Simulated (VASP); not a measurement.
# B (Pmmn) in VASP: notebook

B is run at these levels: PBE; tasks: relaxation of cell and atoms, single point.

Program: VASP 6.6.1. These are calculated values, not measurements. Logs are shortened: lines on timing, memory, paths and dates and some standing lists are left out, and cuts for length are marked.

## (1) The cell of the first run

The structure is orthorhombic, space group Pmmn (No. 59). The conventional cell has a = 2.162 Å, b = 3.007 Å, c = 2.824 Å, α = 90.00°, β = 90.00°, γ = 90.00°. B (site symmetry mm2) has 6 B at 1.97 to 2.16 Å within 2.6 Å.

The cell was generated, and may not be a known phase.

## (2) Relaxation of cell and atoms, PBE

File INCAR:

```
ALGO = Normal
EDIFF = 1E-7
EDIFFG = -0.04
ENCUT = 500
GGA = PE
GGA_COMPAT = False
IBRION = 2
ISIF = 3
ISMEAR = 0
LASPH = True
LCHARG = False
LREAL = False
LWAVE = False
NELM = 120
NELMIN = 4
NSW = 90
PREC = Accurate
SIGMA = 0.1
```

File KPOINTS:

```
k-points
0
Gamma
  8 6 6
```

File POSCAR:

```
B
1.0
    2.1623384700      0.0000000000      0.0000000000
    0.0000000000      3.0068145500      0.0000000000
    0.0000000000      0.0000000000      2.8239730000
B
2
Direct
    0.0000000000      0.0000000000      0.8788037000
    0.5000000000      0.5000000000      0.1211963000
```

Potentials or basis: VASP PAW PBE potentials, release 64 (B).

Started as:

```bash
> cat potpaw_PBE.64/B/POTCAR > POTCAR
> mpirun -np 1 vasp_std > vasp.out
```

OUTCAR:

```text
EDIFF = 1E-7
   EDIFFG = -0.04
   ENCUT = 500
   GGA = PE
   IBRION = 2
   ISIF = 3
   ISMEAR = 0
   LASPH = True
   LREAL = False
   NELM = 120
   NELMIN = 4
   NSW = 90
   PREC = Accurate

 ion  position               nearest neighbor table
   1  0.000  0.000  0.879-   2 1.97   2 1.97   2 1.97   2 1.97
   2  0.500  0.500  0.121-   1 1.97   1 1.97   1 1.97   1 1.97

  LATTYP: Found a simple orthorhombic cell.
 ALAT       =     2.1623384700
 B/A-ratio  =     1.3059810197
 C/A-ratio  =     1.3905383416

  Lattice vectors:

 A1 = (  -2.1623384700,   0.0000000000,   0.0000000000)
 A2 = (   0.0000000000,   0.0000000000,   2.8239730000)
 A3 = (   0.0000000000,   3.0068145500,   0.0000000000)

Analysis of symmetry for initial positions (statically):
=====================================================================
 Subroutine PRICEL returns:
 Original cell was already a primitive cell.

 Routine SETGRP: Setting up the symmetry group for a
 simple orthorhombic supercell.

 Subroutine GETGRP returns: Found  8 space group operations
 (whereof  4 operations were pure point group operations)
 out of a pool of  8 trial point group operations.

The static configuration has the point symmetry C_2v.
 The point group associated with its full space group is D_2h.

Analysis of symmetry for dynamics (positions and initial velocities):
=====================================================================
 Subroutine PRICEL returns:
 Original cell was already a primitive cell.

 Routine SETGRP: Setting up the symmetry group for a
 simple orthorhombic supercell.

 Subroutine GETGRP returns: Found  8 space group operations
 (whereof  4 operations were pure point group operations)
 out of a pool of  8 trial point group operations.

The dynamic configuration has the point symmetry C_2v.
 The point group associated with its full space group is D_2h.

 Subroutine INISYM returns: Found  8 space group operations
 (whereof  4 operations are pure point group operations),
 and found     1 'primitive' translations

----------------------------------------------------------------------------------------

                                     Primitive cell

  volume of cell :      18.3608

  direct lattice vectors                    reciprocal lattice vectors
     2.162338470  0.000000000  0.000000000     0.462462290  0.000000000  0.000000000
     0.000000000  3.006814550  0.000000000     0.000000000  0.332577877  0.000000000
     0.000000000  0.000000000  2.823973000     0.000000000  0.000000000  0.354111034

  length of vectors
     2.162338470  3.006814550  2.823973000     0.462462290  0.332577877  0.354111034

  position of ions in fractional coordinates (direct lattice)
     0.000000000  0.000000000  0.878803700
     0.500000000  0.500000000  0.121196300

  ion indices of the primitive-cell ions
   primitive index   ion index
                 1           1
                 2           2

----------------------------------------------------------------------------------------

 KPOINTS: k-points

Automatic generation of k-mesh.
 Grid dimensions read from file:
 generate k-points for:    8    6    6

 Generating k-lattice:

  Cartesian coordinates                     Fractional coordinates (reciprocal lattice)
     0.057807786  0.000000000  0.000000000     0.125000000  0.000000000  0.000000000
     0.000000000  0.055429646  0.000000000     0.000000000  0.166666667  0.000000000
     0.000000000  0.000000000  0.059018506     0.000000000  0.000000000  0.166666667

  Length of vectors
     0.057807786  0.055429646  0.059018506

  Shift w.r.t. Gamma in fractional coordinates (k-lattice)
     0.000000000  0.000000000  0.000000000

 Subroutine IBZKPT returns following result:
 ===========================================

 Found     80 irreducible k-points:

 Following reciprocal coordinates:
            Coordinates               Weight
  0.000000  0.000000  0.000000      1.000000
  0.125000  0.000000  0.000000      2.000000
  0.250000  0.000000  0.000000      2.000000
  0.375000  0.000000  0.000000      2.000000
  0.500000  0.000000  0.000000      1.000000
  0.000000  0.166667  0.000000      2.000000
[... 16 lines left out ...]
  0.250000  0.000000  0.166667      4.000000
  0.375000  0.000000  0.166667      4.000000
 [... further k-points ...]
   k-points           NKPTS =     80   k-points in BZ     NKDIM =     80   number of bands    NBANDS=      7
   number of dos      NEDOS =    301   number of ions     NIONS =      2
   total plane-waves  NPLWV =   9216
   dimension x,y,z NGX =    16 NGY =   24 NGZ =   24
   dimension x,y,z NGXF=    32 NGYF=   48 NGZF=   48
   ions per type =               2
   NGX,Y,Z   is equivalent  to a cutoff of  12.30, 13.27, 14.13 a.u.
   NGXF,Y,Z  is equivalent  to a cutoff of  24.60, 26.54, 28.26 a.u.
 SYSTEM =  unknown system
   PREC   = accura    normal or accurate (medium, high low for compatibility)
   ISTART =      0    job   : 0-new  1-cont  2-samecut
   ICHARG =      2    charge: 1-file 2-atom 10-const
   ISPIN  =      1    spin polarized calculation?
   LNONCOLLINEAR =      F non collinear calculations
   LSORBIT =      F    spin-orbit coupling
   LASPH  =      T    aspherical Exc in radial PAW
   ENCUT  =  500.0 eV  36.75 Ry    6.06 a.u.   3.94  5.48  5.15*2*pi/ulx,y,z
   NELM   =    120;   NELMIN=  4; NELMDL= -5     # of ELM steps
   EDIFF  = 0.1E-06   stopping-criterion for ELM
   LREAL  =      F    real-space projection
   EDIFFG = -.4E-01   stopping-criterion for IOM
   NSW    =     90    number of steps for IOM
   IBRION =      2    ionic relax: 0-MD 1-quasi-New 2-CG
   NFREE  =      1    steps in history (QN), initial steepest desc. (CG)
   ISIF   =      3    stress and relaxation
   ISYM   =      2    0-nonsym 1-usesym 2-fastsym
   POTIM  = 0.5000    time-step for ionic-motion
   TEBEG  =    0.0;   TEEND  =   0.0 temperature during run
   PSTRESS=    0.0 pullay stress
   NELECT =       6.0000    total number of electrons
   NUPDOWN=      -1.0000    fix difference up-down
   EMIN   =  10.00;   EMAX   =-10.00  energy-range for DOS
   EFERMI =   0.00;   METHOD = LEGACY
   ISMEAR =     0;   SIGMA  =   0.10  broadening in eV -4-tet -1-fermi 0-gaus
   EFERMI_NEDOS =   21; number of points for ismear=-14 and -15
   IALGO  =     38    algorithm
   IMIX   =      4    mixing-type and parameters
     AMIX     =   0.40;   BMIX     =  1.00
     AMIX_MAG =   1.60;   BMIX_MAG =  1.00
  volume/ion in A,a.u.               =       9.18        61.95
  Fermi-wavevector in a.u.,A,eV,Ry     =   1.127617  2.130887 17.300082  1.271520
  Thomas-Fermi vector in A             =   2.264304
   LORBIT       =      0    0 simple, 1 ext, 2 COOP (PROOUT), +10 PAW based schemes
   GGA     = PE    functional components
   LHFCALC =     F    Hartree Fock is set to
   AEXX    =    0.0000 exact exchange contribution
   IVDW    =     0    specifies the selected vdW correction
   LEPSILON=     F    determine dielectric tensor
   LRPA    =     F    only Hartree local field effects (RPA)
 conjugate gradient relaxation of ions
 non-spin polarized calculation
 Gauss-broadening in eV      SIGMA  =   0.10
  energy-cutoff  :      500.00
  volume of cell :       18.36
 maximum number of plane-waves:       482
 NGX is ok and might be reduce to    16

--------------------------------------- Ionic step        1  -------------------------------------------

 number of electron       6.0000000 magnetization

 Free energy of the ion-electron system (eV)
  ---------------------------------------------------
  ext. energy  EPLUGINS =         0.00000000
  ---------------------------------------------------
  free energy    TOTEN  =       -10.39679300 eV

  energy without entropy =      -10.39093470  energy(sigma->0) =      -10.39386385

------------------------ aborting loop because EDIFF is reached ----------------------------------------

  FORCE on cell =-STRESS in cart. coord.  units (eV):
  Direction    XX          YY          ZZ          XY          YZ          ZX
  --------------------------------------------------------------------------------------
  -------------------------------------------------------------------------------------
  Total       -6.5905202     -3.3359968     -3.0719273      0.0000000      0.0000000      0.0000000
  in kB     -575.0947743   -291.1021034   -268.0591628      0.0000000      0.0000000      0.0000000
  external PRESSURE =    -378.0853468 kB  Pullay stress =       0.0000000 kB
[... 89 lines left out ...]
  FREE ENERGIE OF THE ION-ELECTRON SYSTEM (eV)
  ---------------------------------------------------
  free  energy   TOTEN  =       -11.4995329482 eV

  energy  without entropy=      -11.4951325006  energy(sigma->0) =      -11.49733272

[... ionic steps 4 to 15 ...]

--------------------------------------- Ionic step       16  -------------------------------------------

 number of electron       6.0000000 magnetization

------------------------ aborting loop because EDIFF is reached ----------------------------------------

  FORCE on cell =-STRESS in cart. coord.  units (eV):
  Direction    XX          YY          ZZ          XY          YZ          ZX
  --------------------------------------------------------------------------------------
  -------------------------------------------------------------------------------------
  Total       -0.2965494      0.2966089     -0.0439245      0.0000000      0.0000000      0.0000000
  in kB      -26.1650068     26.1702543     -3.8755264      0.0000000      0.0000000      0.0000000
  external PRESSURE =      -1.2900930 kB  Pullay stress =       0.0000000 kB
[... 57 lines left out ...]
  energy  without entropy=      -12.4365895439  energy(sigma->0) =      -12.43774136

--------------------------------------- Ionic step       18  -------------------------------------------

 number of electron       6.0000000 magnetization

 Free energy of the ion-electron system (eV)
  ---------------------------------------------------
  ext. energy  EPLUGINS =         0.00000000
  ---------------------------------------------------
  free energy    TOTEN  =       -12.43897266 eV

  energy without entropy =      -12.43673240  energy(sigma->0) =      -12.43785253

 E-fermi :   4.7969     XC(G=0): -10.3330

 val. band max:        4.6318795836   @ k =   0.0000   0.0000   0.3333
 cond. band min:       4.8452028412   @ k =   0.3750   0.3333   0.3333
 fundamental gap:      0.2133232576
 Fermi energy:         4.7969060862

 k-point     1 :       0.0000    0.0000    0.0000
  band No.  band energies     occupation
      1     -11.6489      2.00000
      2      -1.4835      2.00000
      3      -0.6998      2.00000
      4       1.6860      2.00000
      5       7.3254      0.00000
      6      12.1375      0.00000
      7      16.0025      0.00000
[... 221 lines left out ...]
 k-point    24 :       0.3750    0.0000    0.1667
  band No.  band energies     occupation
      1      -6.1037      2.00000
      2       0.5456      2.00000
      3       6.8486      0.00000
      4       7.6484      0.00000
      5      10.3642      0.00000
      6      14.9991      0.00000
      7      15.0428      0.00000

 [... further k-points ...]

------------------------ aborting loop because EDIFF is reached ----------------------------------------

  FORCE on cell =-STRESS in cart. coord.  units (eV):
  Direction    XX          YY          ZZ          XY          YZ          ZX
  --------------------------------------------------------------------------------------
  -------------------------------------------------------------------------------------
  Total        0.0152828      0.0077902      0.0249393      0.0000000      0.0000000      0.0000000
  in kB        1.3449474      0.6855661      2.1947556      0.0000000      0.0000000      0.0000000
  external PRESSURE =       1.4084230 kB  Pullay stress =       0.0000000 kB
[... 17 lines left out ...]
  FREE ENERGIE OF THE ION-ELECTRON SYSTEM (eV)
  ---------------------------------------------------
  free  energy   TOTEN  =       -12.4389726585 eV

  energy  without entropy=      -12.4367323997  energy(sigma->0) =      -12.43785253

 reached required accuracy - stopping structural energy minimisation
```

Wall time 56 s (1 thread of Intel Xeon 8481C, shared host); peak memory 0.12 GiB.

What came out:

```
Free energy                           : -12.4390 eV
Relaxed volume                        : 9.10 Å³/atom
Relaxed cell                          : a = 1.614 Å, b = 2.870 Å, c = 3.930 Å, α = 90.00°, β = 90.00°, γ = 90.00°
Space group after relaxing (to 0.1 Å) : Pmmn (No. 59)
Energy gained by relaxing             : 1021.1 meV/atom
Ionic steps                           : 18
Pressure after relaxing               : 0.1 GPa
Largest force after relaxing          : 0.004 eV/Å
Band gap on the k mesh                : zero (bands 3 and 4 overlap by 11.28 eV)
```

Forces in eV/Å, atoms in the order of the input:
```
B    0.000  0.000  0.004
B    0.000  0.000 -0.004
```

The path:
| step | energy change (eV) | largest force (eV/Å) | pressure (GPa) | volume (Å³) |
| --- | --- | --- | --- | --- |
| 1 | 0.0000 | 1.5534 | -37.81 | 18.36 |
| 2 | -1.1015 | 0.1795 | 14.06 | 13.15 |
| 3 | -1.1027 | 0.1237 | 10.75 | 13.30 |
| 4 | -1.2977 | 0.0340 | 29.07 | 12.89 |
| 5 | -1.3119 | 0.0228 | 22.31 | 12.99 |
| 6 | -1.5405 | 0.1803 | 6.21 | 14.53 |
| 7 | -1.5757 | 0.3517 | 2.41 | 15.33 |
| 8 | -1.8292 | 0.6896 | -5.43 | 16.44 |
| 9 | -1.8736 | 0.6253 | -7.39 | 16.97 |
| 10 | -1.9849 | 0.6367 | 7.50 | 16.94 |
| 11 | -1.9819 | 0.5412 | 10.37 | 16.92 |
| 12 | -1.9853 | 0.6148 | 8.36 | 16.94 |
| 13 | -2.0328 | 0.1134 | 4.47 | 17.96 |
| 14 | -2.0332 | 0.0435 | 4.65 | 17.86 |
| 15 | -2.0365 | 0.0730 | -3.51 | 18.39 |
| 16 | -2.0407 | 0.0563 | -0.13 | 18.16 |
| 17 | -2.0421 | 0.0096 | 0.21 | 18.22 |
| 18 | -2.0422 | 0.0038 | 0.14 | 18.21 |

Final structure:
```
CELL_PARAMETERS angstrom
1.61402 0.00000 0.00000
0.00000 2.87041 0.00000
0.00000 0.00000 3.92966
ATOMIC_POSITIONS crystal
B 0.00000 0.00000 0.88436
B 0.50000 0.50000 0.11564
```

Levels at points of the mesh, in eV from the Fermi level:
```csv
k point,band 1,band 2,band 3,band 4,band 5,band 6,band 7
"(0.00, 0.00, 0.00)",-16.45,-6.28,-5.50,-3.11,2.53,7.34,11.21
"(0.50, 0.00, 0.00)",-7.24,-7.24,6.26,6.26,7.34,7.34,9.99
"(0.00, 0.50, 0.00)",-13.02,-13.02,-3.64,-3.64,4.35,4.35,14.97
"(0.50, 0.50, 0.00)",-6.38,-6.38,3.23,3.23,8.20,8.33,8.33
"(0.00, 0.00, 0.50)",-16.19,-8.59,-5.39,0.70,2.68,6.30,9.90
"(0.50, 0.00, 0.50)",-7.17,-7.17,5.18,5.18,7.40,7.40,10.24
"(0.00, 0.50, 0.50)",-12.81,-12.81,-5.02,-5.02,8.93,8.93,12.99
"(0.50, 0.50, 0.50)",-6.32,-6.32,3.37,3.37,7.34,7.82,7.82
```

Caveat: the k points lie up to 0.49 Å⁻¹ apart in the final cell, too coarse for converged energies and pressures of a metal; a cell axis changed by over 15 % at a fixed basis, so the end point is rough; this functional lacks dispersion, which binds layers or chains, so the pressure and a relaxed spacing across them are unreliable.

(Part 1 of 2 ends here.)

The gap in the log of VASP goes by the Fermi energy; the results here count the filled bands.